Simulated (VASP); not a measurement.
# BN (P6_3mc) in VASP: single point with r2SCAN

Aim: the single point of BN with r2SCAN.

Program: VASP 6.6.1. These are calculated values, not measurements. Logs are shortened: lines on timing, memory, paths and dates and some standing lists are left out, and cuts for length are marked.

**1. The cell of the first run**

It takes space group P6_3mc (No. 186, hexagonal). Conventional cell: a = 2.616 Å, b = 2.616 Å, c = 3.980 Å, α = 90.00°, β = 90.00°, γ = 120.00°. B (site symmetry 3m) has 4 N at 1.49 to 1.59 Å within 2.0 Å. N (site symmetry 3m) has 4 B at 1.49 to 1.59 Å within 2.0 Å.

**2. Single point, r2SCAN**

POSCAR

```
BN
1.0
    2.6156649703      0.0000000000      0.0000000000
   -1.3078324851      2.2652323120      0.0000000000
    0.0000000000      0.0000000000      3.9802280602
B N
2 2
Direct
    0.6666666667      0.3333333333      0.9997995909
    0.3333333333      0.6666666667      0.4997995909
    0.6666666667      0.3333333333      0.6252004091
    0.3333333333      0.6666666667      0.1252004091
```

INCAR.step1

```
ALGO = Normal
EDIFF = 1E-5
ENCUT = 1460
GGA = PE
GGA_COMPAT = False
ISMEAR = 0
LASPH = True
LCHARG = False
LREAL = False
LWAVE = True
NBANDS = 16
NELM = 120
PREC = Accurate
SIGMA = 0.05
```

INCAR.step2

```
ALGO = Normal
EDIFF = 1E-6
ENCUT = 1460
GGA_COMPAT = False
ISIF = 2
ISMEAR = 0
ISTART = 1
LASPH = True
LCHARG = True
LELF = True
LMIXTAU = True
LREAL = False
LVHAR = True
LWAVE = False
METAGGA = R2SCAN
NBANDS = 16
NELM = 120
PREC = Accurate
SIGMA = 0.05
```

KPOINTS

```
k-points
0
Gamma
  12 12 6
```

Potentials or basis: VASP PAW PBE potentials, release 64 (B_h, N_h).

Command:

```console
cat potpaw_PBE.64/B_h/POTCAR potpaw_PBE.64/N_h/POTCAR > POTCAR
cp INCAR.step1 INCAR
mpirun -np 1 vasp_std > vasp.out
cp INCAR.step2 INCAR
mpirun -np 1 vasp_std > vasp.out
```

OUTCAR:

```text
EDIFF = 1E-6
   ENCUT = 1460
   ISIF = 2
   ISMEAR = 0
   ISTART = 1
   LASPH = True
   LREAL = False
   METAGGA = R2SCAN
   NELM = 120
   PREC = Accurate

 ion  position               nearest neighbor table
   1  0.667  0.333  1.000-
   2  0.333  0.667  0.500-
   3  0.667  0.333  0.625-
   4  0.333  0.667  0.125-

  LATTYP: Found a hexagonal cell.
 ALAT       =     2.6156649703
 C/A-ratio  =     1.5216887887

  Lattice vectors:

 A1 = (   2.6156649703,   0.0000000000,   0.0000000000)
 A2 = (  -1.3078324851,   2.2652323120,   0.0000000000)
 A3 = (   0.0000000000,   0.0000000000,   3.9802280602)

Analysis of symmetry for initial positions (statically):
=====================================================================
 Subroutine PRICEL returns:
 Original cell was already a primitive cell.

 Routine SETGRP: Setting up the symmetry group for a
 hexagonal supercell.

 Subroutine GETGRP returns: Found 12 space group operations
 (whereof  6 operations were pure point group operations)
 out of a pool of 24 trial point group operations.

The static configuration has the point symmetry C_3v.
 The point group associated with its full space group is C_6v.

Analysis of symmetry for dynamics (positions and initial velocities):
=====================================================================
 Subroutine PRICEL returns:
 Original cell was already a primitive cell.

 Routine SETGRP: Setting up the symmetry group for a
 hexagonal supercell.

 Subroutine GETGRP returns: Found 12 space group operations
 (whereof  6 operations were pure point group operations)
 out of a pool of 24 trial point group operations.

The dynamic configuration has the point symmetry C_3v.
 The point group associated with its full space group is C_6v.

 Subroutine INISYM returns: Found 12 space group operations
 (whereof  6 operations are pure point group operations),
 and found     1 'primitive' translations

----------------------------------------------------------------------------------------

                                     Primitive cell

  volume of cell :      23.5832

  direct lattice vectors                    reciprocal lattice vectors
     2.615664970  0.000000000  0.000000000     0.382311959  0.220727913  0.000000000
    -1.307832485  2.265232312  0.000000000     0.000000000  0.441455825  0.000000000
     0.000000000  0.000000000  3.980228060     0.000000000  0.000000000  0.251241885

  length of vectors
     2.615664970  2.615664970  3.980228060     0.441455825  0.441455825  0.251241885

  position of ions in fractional coordinates (direct lattice)
     0.666666667  0.333333333  0.999799591
     0.333333333  0.666666667  0.499799591
     0.666666667  0.333333333  0.625200409
     0.333333333  0.666666667  0.125200409

  ion indices of the primitive-cell ions
   primitive index   ion index
                 1           1
                 2           2
                 3           3
                 4           4

----------------------------------------------------------------------------------------

 KPOINTS: k-points

Automatic generation of k-mesh.
 Grid dimensions read from file:
 generate k-points for:   12   12    6

 Generating k-lattice:

  Cartesian coordinates                     Fractional coordinates (reciprocal lattice)
     0.031859330  0.018393993  0.000000000     0.083333333  0.000000000  0.000000000
     0.000000000  0.036787985  0.000000000     0.000000000  0.083333333  0.000000000
     0.000000000  0.000000000  0.041873647     0.000000000  0.000000000  0.166666667

  Length of vectors
     0.036787985  0.036787985  0.041873647

  Shift w.r.t. Gamma in fractional coordinates (k-lattice)
     0.000000000  0.000000000  0.000000000

 Subroutine IBZKPT returns following result:
 ===========================================

 Found     76 irreducible k-points:

 Following reciprocal coordinates:
            Coordinates               Weight
  0.000000  0.000000  0.000000      1.000000
  0.083333  0.000000  0.000000      6.000000
  0.166667  0.000000  0.000000      6.000000
  0.250000  0.000000  0.000000      6.000000
  0.333333  0.000000  0.000000      6.000000
  0.416667 -0.000000  0.000000      6.000000
[... 16 lines left out ...]
  0.250000  0.000000  0.166667     12.000000
  0.333333  0.000000  0.166667     12.000000
 [... further k-points ...]
   k-points           NKPTS =     76   k-points in BZ     NKDIM =     76   number of bands    NBANDS=     16
   number of dos      NEDOS =    301   number of ions     NIONS =      4
   total plane-waves  NPLWV =  64800
   dimension x,y,z NGX =    36 NGY =   36 NGZ =   50
   dimension x,y,z NGXF=    72 NGYF=   72 NGZF=  100
   ions per type =               2   2
   NGX,Y,Z   is equivalent  to a cutoff of  22.88, 22.88, 20.88 a.u.
   NGXF,Y,Z  is equivalent  to a cutoff of  45.76, 45.76, 41.77 a.u.
 SYSTEM =  unknown system
   PREC   = accura    normal or accurate (medium, high low for compatibility)
   ISTART =      1    job   : 0-new  1-cont  2-samecut
   ICHARG =      0    charge: 1-file 2-atom 10-const
   ISPIN  =      1    spin polarized calculation?
   LNONCOLLINEAR =      F non collinear calculations
   LSORBIT =      F    spin-orbit coupling
   LASPH  =      T    aspherical Exc in radial PAW
   ENCUT  = 1460.0 eV 107.31 Ry   10.36 a.u.   8.15  8.15 12.40*2*pi/ulx,y,z
   NELM   =    120;   NELMIN=  2; NELMDL=  0     # of ELM steps
   EDIFF  = 0.1E-05   stopping-criterion for ELM
   LREAL  =      F    real-space projection
[... 7 lines left out ...]
   TEBEG  =    0.0;   TEEND  =   0.0 temperature during run
   PSTRESS=    0.0 pullay stress
   NELECT =      16.0000    total number of electrons
   NUPDOWN=      -1.0000    fix difference up-down
   EMIN   =  10.00;   EMAX   =-10.00  energy-range for DOS
   EFERMI =   0.00;   METHOD = LEGACY
   ISMEAR =     0;   SIGMA  =   0.05  broadening in eV -4-tet -1-fermi 0-gaus
   EFERMI_NEDOS =   21; number of points for ismear=-14 and -15
   IALGO  =     38    algorithm
   IMIX   =      4    mixing-type and parameters
     AMIX     =   0.40;   BMIX     =  1.00
     AMIX_MAG =   1.60;   BMIX_MAG =  1.00
  volume/ion in A,a.u.               =       5.90        39.79
  Fermi-wavevector in a.u.,A,eV,Ry     =   1.438513  2.718396 28.154815  2.069321
  Thomas-Fermi vector in A             =   2.557472
   LORBIT       =      0    0 simple, 1 ext, 2 COOP (PROOUT), +10 PAW based schemes
   METAGGA = R2SCAN    functional components
   LHFCALC =     F    Hartree Fock is set to
   AEXX    =    0.0000 exact exchange contribution
   IVDW    =     0    specifies the selected vdW correction
   LEPSILON=     F    determine dielectric tensor
   LRPA    =     F    only Hartree local field effects (RPA)
 non-spin polarized calculation
 Gauss-broadening in eV      SIGMA  =   0.05
  energy-cutoff  :     1460.00
  volume of cell :       23.58
 maximum number of plane-waves:      3018
 NGX is ok and might be reduce to    36

 number of electron      16.0000000 magnetization

 Free energy of the ion-electron system (eV)
  ---------------------------------------------------
  ext. energy  EPLUGINS =         0.00000000
  ---------------------------------------------------
  free energy    TOTEN  =       -37.97655658 eV

  energy without entropy =      -37.97655658  energy(sigma->0) =      -37.97655658

 E-fermi :   9.3052     XC(G=0): -13.7430

 val. band max:        9.0936028482   @ k =   0.0000   0.0000   0.0000
 cond. band min:      15.1099365289   @ k =   0.3333   0.3333   0.0000
 fundamental gap:      6.0163336807
 Fermi energy:         9.3052019218

 k-point     1 :       0.0000    0.0000    0.0000
  band No.  band energies     occupation
      1     -12.3974      2.00000
      2      -7.3993      2.00000
      3      -1.9908      2.00000
      4       6.1960      2.00000
      5       6.1960      2.00000
      6       8.8893      2.00000
[... 8 lines left out ...]
     15      21.8486      0.00000
     16      27.4850      0.00000

 k-point     2 :       0.0833    0.0000    0.0000
  band No.  band energies     occupation
      1     -12.2507      2.00000
      2      -7.3016      2.00000
      3      -1.8488      2.00000
      4       5.5169      2.00000
      5       5.9201      2.00000
      6       8.4272      2.00000
[... 8 lines left out ...]
     15      22.3001      0.00000
     16      27.1078      0.00000

 k-point     3 :       0.1667    0.0000    0.0000
  band No.  band energies     occupation
      1     -11.8157      2.00000
      2      -7.0311      2.00000
      3      -1.4283      2.00000
      4       3.9068      2.00000
      5       5.2713      2.00000
      6       7.1077      2.00000
[... 8 lines left out ...]
     15      23.4898      0.00000
     16      25.8893      0.00000

 k-point     4 :       0.2500    0.0000    0.0000
  band No.  band energies     occupation
      1     -11.1110      2.00000
      2      -6.6716      2.00000
      3      -0.7504      2.00000
      4       2.0555      2.00000
      5       4.5437      2.00000
      6       5.4339      2.00000
[... 8 lines left out ...]
     15      25.0666      0.00000
     16      25.5146      0.00000

 k-point     5 :       0.3333    0.0000    0.0000
  band No.  band energies     occupation
      1     -10.1811      2.00000
      2      -6.4226      2.00000
      3       0.1073      2.00000
      4       0.5291      2.00000
      5       3.7662      2.00000
      6       3.9306      2.00000
[... 8 lines left out ...]
     15      26.6522      0.00000
     16      26.7185      0.00000

 k-point     6 :       0.4167   -0.0000    0.0000
  band No.  band energies     occupation
      1      -9.1458      2.00000
      2      -6.5837      2.00000
      3      -0.3567      2.00000
      4       1.1317      2.00000
      5       2.4027      2.00000
      6       3.5322      2.00000
[... 8 lines left out ...]
     15      27.2912      0.00000
     16      27.8517      0.00000

 k-point     7 :       0.5000    0.0000    0.0000
  band No.  band energies     occupation
      1      -8.5071      2.00000
      2      -6.9331      2.00000
      3      -0.5061      2.00000
      4       1.7018      2.00000
      5       1.7930      2.00000
      6       3.3949      2.00000
[... 8 lines left out ...]
     15      27.2543      0.00000
     16      28.3029      0.00000

 k-point     8 :       0.0833    0.0833    0.0000
  band No.  band energies     occupation
      1     -11.9597      2.00000
      2      -7.1170      2.00000
      3      -1.5673      2.00000
      4       4.5077      2.00000
      5       5.2771      2.00000
      6       7.6485      2.00000
[... 8 lines left out ...]
     15      23.2118      0.00000
     16      26.4548      0.00000

 k-point     9 :       0.1667    0.0833    0.0000
  band No.  band energies     occupation
      1     -11.3892      2.00000
      2      -6.7972      2.00000
      3      -1.0167      2.00000
      4       2.9358      2.00000
      5       4.3118      2.00000
      6       6.3781      2.00000
[... 8 lines left out ...]
     15      24.5825      0.00000
     16      25.7437      0.00000
[... 172 lines left out ...]
 k-point    19 :       0.3333    0.3333    0.0000
  band No.  band energies     occupation
      1      -7.2556      2.00000
      2      -7.2556      2.00000
      3      -0.5550      2.00000
      4       1.9005      2.00000
      5       1.9005      2.00000
      6       3.2560      2.00000
[... 8 lines left out ...]
     15      26.3258      0.00000
     16      26.3258      0.00000

 k-point    20 :       0.0000    0.0000    0.1667
  band No.  band energies     occupation
      1     -12.2025      2.00000
      2      -8.1193      2.00000
      3      -0.9610      2.00000
      4       6.3517      2.00000
      5       6.3517      2.00000
      6       8.1829      2.00000
[... 8 lines left out ...]
     15      21.9237      0.00000
     16      26.9658      0.00000

 k-point    21 :       0.0833    0.0000    0.1667
  band No.  band energies     occupation
      1     -12.0567      2.00000
      2      -8.0079      2.00000
      3      -0.8437      2.00000
      4       5.6842      2.00000
      5       6.0812      2.00000
      6       7.7575      2.00000
[... 8 lines left out ...]
     15      22.1046      0.00000
     16      26.8027      0.00000

 k-point    22 :       0.1667    0.0000    0.1667
  band No.  band energies     occupation
      1     -11.6248      2.00000
      2      -7.6917      2.00000
      3      -0.5149      2.00000
      4       4.1149      2.00000
      5       5.4425      2.00000
      6       6.4739      2.00000
[... 8 lines left out ...]
     15      23.0607      0.00000
     16      26.2362      0.00000

 k-point    23 :       0.2500    0.0000    0.1667
  band No.  band energies     occupation
      1     -10.9263      2.00000
      2      -7.2394      2.00000
      3      -0.1107      2.00000
      4       2.4242      2.00000
      5       4.7232      2.00000
      6       4.7722      2.00000
[... 8 lines left out ...]
     15      24.6363      0.00000
     16      26.0486      0.00000

 k-point    24 :       0.3333    0.0000    0.1667
  band No.  band energies     occupation
      1     -10.0085      2.00000
      2      -6.8225      2.00000
      3      -0.2859      2.00000
      4       1.6953      2.00000
      5       3.0839      2.00000
      6       4.1156      2.00000
[... 8 lines left out ...]
     15      26.2002      0.00000
     16      26.9089      0.00000

 [... further k-points ...]

------------------------ aborting loop because EDIFF is reached ----------------------------------------

  FORCE on cell =-STRESS in cart. coord.  units (eV):
  Direction    XX          YY          ZZ          XY          YZ          ZX
  --------------------------------------------------------------------------------------
  -------------------------------------------------------------------------------------
  Total       -3.7751067     -3.7751067      9.1449246     -0.0000000      0.0000000      0.0000000
  in kB     -256.4702491   -256.4702491    621.2807426     -0.0000000      0.0000000      0.0000000
  external PRESSURE =      36.1134148 kB  Pullay stress =       0.0000000 kB

 VOLUME and BASIS-vectors are now :
 -----------------------------------------------------------------------------
  energy-cutoff  :     1460.00
  volume of cell :       23.58
      direct lattice vectors                 reciprocal lattice vectors
     2.615664970  0.000000000  0.000000000     0.382311959  0.220727913  0.000000000
    -1.307832485  2.265232312  0.000000000     0.000000000  0.441455825  0.000000000
     0.000000000  0.000000000  3.980228060     0.000000000  0.000000000  0.251241885

 POSITION                                       TOTAL-FORCE (eV/Angst)
 -----------------------------------------------------------------------------------
      1.30783      0.75508      3.97943        -0.000000      0.000000      0.352157
     -0.00000      1.51015      1.98932         0.000000     -0.000000      0.352157
      1.30783      0.75508      2.48844         0.000000     -0.000000     -0.352157
     -0.00000      1.51015      0.49833        -0.000000     -0.000000     -0.352157
 -----------------------------------------------------------------------------------
    total drift:                                0.000000      0.000000      0.004433

  FREE ENERGIE OF THE ION-ELECTRON SYSTEM (eV)
  ---------------------------------------------------
  free  energy   TOTEN  =       -37.9765565817 eV

  energy  without entropy=      -37.9765565817  energy(sigma->0) =      -37.97655658
```

Run time: 6 min. Hardware: 1 thread of Intel Xeon Platinum 8259CL at 2.50GHz (Skylake/Cascade Lake), shared host; peak memory 0.32 GiB.

Results:

```
Free energy            : -37.9766 eV
Pressure               : 3.6 GPa
Largest force          : 0.352 eV/Å
Band gap on the k mesh : 6.02 eV (least direct gap 8.16 eV)
```

Forces in eV/Å, atoms in the order of the input:
```
B    0.000  0.000  0.352
B    0.000  0.000  0.352
N    0.000  0.000 -0.352
N    0.000  0.000 -0.352
```

Stress tensor (GPa, compression positive):
```
-25.65   0.00   0.00
  0.00 -25.65   0.00
  0.00   0.00  62.13
```

Caveat: the stress differs along the axes, from -26 to 62 GPa; the PAW data sets were made with another functional, which shifts forces and pressure a little.
